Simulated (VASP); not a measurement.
# Mg3CdSe4 (P-43m) in VASP: further runs, part 2 of 2

VASP 6.6.1. Earlier steps stand in the parts before.

## 4. Single point, PBE

This run uses another cell than the first one, of 27.65 Å³/atom.

Input file INCAR:

```
SYSTEM = Mg3CdSe4
ALGO = Normal
EDIFF = 1E-6
ENCUT = 600
GGA = PE
GGA_COMPAT = .False.
ISIF = 2
ISMEAR = 0
LASPH = .True.
LCHARG = .False.
LREAL = .False.
LWAVE = .False.
NBANDS = 31
NELM = 120
PREC = Accurate
SIGMA = 0.1
```

Input file KPOINTS:

```
k-points
0
Gamma
  4 4 4
  0 0 0
```

Input file POSCAR:

```
Mg3CdSe4
1.0
    6.0474684986      0.0000000000      0.0000000000
    0.0000000000      6.0474684986      0.0000000000
    0.0000000000      0.0000000000      6.0474684986
Mg Cd Se
3 1 4
Direct
    0.0000000000      0.0000000000      0.5000000000
    0.0000000000      0.5000000000      0.0000000000
    0.5000000000      0.0000000000      0.0000000000
    0.5000000000      0.5000000000      0.5000000000
    0.7556933452      0.7556933452      0.2443066548
    0.7556933452      0.2443066548      0.7556933452
    0.2443066548      0.7556933452      0.7556933452
    0.2443066548      0.2443066548      0.2443066548
```

Potentials or basis: VASP PAW PBE potentials, release 64 (Mg, Cd, Se).

The run is started by

```console
cat potpaw_PBE.64/Mg/POTCAR potpaw_PBE.64/Cd/POTCAR potpaw_PBE.64/Se/POTCAR > POTCAR
mpirun -np 1 vasp_std > vasp.out
```

OUTCAR:

```text
SYSTEM = Mg3CdSe4
   EDIFF = 1E-6
   ENCUT = 600
   GGA = PE
   ISIF = 2
   ISMEAR = 0
   LASPH = .True.
   LREAL = .False.
   NELM = 120
   PREC = Accurate

 ion  position               nearest neighbor table
   1  0.000  0.000  0.500-   5 2.60   6 2.60   7 2.60   8 2.60
   2  0.000  0.500  0.000-   5 2.60   6 2.60   7 2.60   8 2.60
   3  0.500  0.000  0.000-   5 2.60   6 2.60   7 2.60   8 2.60
   4  0.500  0.500  0.500-   5 2.68   6 2.68   7 2.68   8 2.68
   5  0.756  0.756  0.244-   1 2.60   2 2.60   3 2.60   4 2.68
   6  0.756  0.244  0.756-   1 2.60   2 2.60   3 2.60   4 2.68
   7  0.244  0.756  0.756-   1 2.60   2 2.60   3 2.60   4 2.68
[... 535 lines left out ...]
  Total       -0.0955800     -0.0955800     -0.0955800      0.0000000     -0.0000000      0.0000000
  in kB       -0.6923995     -0.6923995     -0.6923995      0.0000000     -0.0000000      0.0000000
  external PRESSURE =      -0.6923995 kB  Pullay stress =       0.0000000 kB

 VOLUME and BASIS-vectors are now :
 -----------------------------------------------------------------------------
  energy-cutoff  :      600.00
  volume of cell :      221.17
      direct lattice vectors                 reciprocal lattice vectors
     6.047468499  0.000000000  0.000000000     0.165358447  0.000000000  0.000000000
     0.000000000  6.047468499  0.000000000     0.000000000  0.165358447  0.000000000
     0.000000000  0.000000000  6.047468499     0.000000000  0.000000000  0.165358447

 POSITION                                       TOTAL-FORCE (eV/Angst)
 -----------------------------------------------------------------------------------
      0.00000      0.00000      3.02373        -0.000000     -0.000000      0.000000
      0.00000      3.02373      0.00000        -0.000000      0.000000     -0.000000
      3.02373      0.00000      0.00000        -0.000000      0.000000      0.000000
      3.02373      3.02373      3.02373        -0.000000      0.000000      0.000000
      4.57003      4.57003      1.47744         0.020639      0.020639     -0.020639
      4.57003      1.47744      4.57003         0.020639     -0.020639      0.020639
      1.47744      4.57003      4.57003        -0.020639      0.020639      0.020639
      1.47744      1.47744      1.47744        -0.020639     -0.020639     -0.020639
 -----------------------------------------------------------------------------------
    total drift:                                0.000000      0.000000     -0.000000

  FREE ENERGIE OF THE ION-ELECTRON SYSTEM (eV)
  ---------------------------------------------------
  free  energy   TOTEN  =       -28.0456796525 eV

  energy  without entropy=      -28.0456796525  energy(sigma->0) =      -28.04567965
```

OSZICAR:

```text
N       E                     dE             d eps       ncg     rms          rms(c)
DAV:   1     0.235027132784E+03    0.23503E+03   -0.18077E+04   620   0.125E+03
DAV:   2    -0.948772187593E+01   -0.24451E+03   -0.23433E+03   790   0.230E+02
DAV:   3    -0.293361187797E+02   -0.19848E+02   -0.19766E+02   725   0.651E+01
DAV:   4    -0.295900125480E+02   -0.25389E+00   -0.25374E+00   741   0.814E+00
DAV:   5    -0.295925745506E+02   -0.25620E-02   -0.25619E-02   743   0.805E-01    0.740E+00
DAV:   6    -0.281406272733E+02    0.14519E+01   -0.26316E+00   699   0.979E+00    0.576E+00
DAV:   7    -0.280265064036E+02    0.11412E+00   -0.98654E-01   727   0.396E+00    0.264E+00
DAV:   8    -0.280408643106E+02   -0.14358E-01   -0.50505E-02   697   0.179E+00    0.578E-01
DAV:   9    -0.280445794865E+02   -0.37152E-02   -0.10365E-02   725   0.875E-01    0.132E-01
DAV:  10    -0.280453756599E+02   -0.79617E-03   -0.18294E-03   697   0.362E-01    0.125E-01
DAV:  11    -0.280456950174E+02   -0.31936E-03   -0.62793E-04   676   0.117E-01    0.221E-02
DAV:  12    -0.280456743423E+02    0.20675E-04   -0.50301E-05   742   0.516E-02    0.835E-03
DAV:  13    -0.280456793367E+02   -0.49943E-05   -0.21576E-05   683   0.191E-02    0.896E-03
DAV:  14    -0.280456796525E+02   -0.31583E-06   -0.49101E-07   519   0.361E-03
   1 F= -.28045680E+02 E0= -.28045680E+02  d E =-.427327E-11
```

stdout:

```text
POSCAR found type information on POSCAR MgCdSe
 POSCAR found :  3 types and       8 ions
 scaLAPACK will be used
 LDA part: xc-table for (Slater+PW92), standard interpolation
 POSCAR, INCAR and KPOINTS ok, starting setup
 FFT: planning ... GRIDC
 FFT: planning ... GRID_SOFT
 FFT: planning ... GRID
 WAVECAR not read
 entering main loop
```

It took 1.9 min on 1 thread of Intel Xeon 8481C, shared host; peak memory 0.37 GiB.

Results:

```yaml
Free_energy: -28.0457 eV
Pressure: -0.1 GPa
Largest_force: 0.036 eV/Å
Band_gap_on_the_k_mesh: 1.92 eV
```

Forces on the atoms (eV/Å):
```
Mg   0.000  0.000  0.000
Mg   0.000  0.000  0.000
Mg   0.000  0.000  0.000
Cd   0.000  0.000  0.000
Se   0.021  0.021 -0.021
Se   0.021 -0.021  0.021
Se  -0.021  0.021  0.021
Se  -0.021 -0.021 -0.021
```

## 5. The runs side by side

| task | cell | k mesh | smearing | gap on the mesh (eV) | pressure (GPa) | relaxed volume (Å³/atom) | largest force (eV/Å) |
| --- | --- | --- | --- | --- | --- | --- | --- |
| relaxation of cell and atoms | relaxed from a = 5.930 Å, 8 atoms, atomic positions A | 2 × 2 × 2 | gaussian 0.15 eV | 1.92 | 0.1 | 27.60 | - |
| relaxation of cell and atoms | relaxed from a = 5.809 Å, 8 atoms, atomic positions B | 2 × 2 × 2 | gaussian 0.15 eV | 2.22 | 0.1 | 29.24 | 0.04 |
| single point | a = 6.047 Å, 8 atoms, atomic positions C | 4 × 4 × 4 | gaussian 0.1 eV | 1.92 | -0.1 | - | 0.04 |

Alike in all rows: level PBE; potentials or basis VASP PAW PBE potentials, release 64 (Mg, Cd, Se); no spin polarisation; cutoff (eV) 600.

Caveats: some runs use coarse meshes; the volume moved by over 15 % at a fixed basis, so the end points are rough (at least some runs); the relaxation stopped at a loose force limit of 0.08 eV/Å, so its end isn't a converged minimum (at least some runs).

Absolute energies hang on the potentials; compare differences alone.
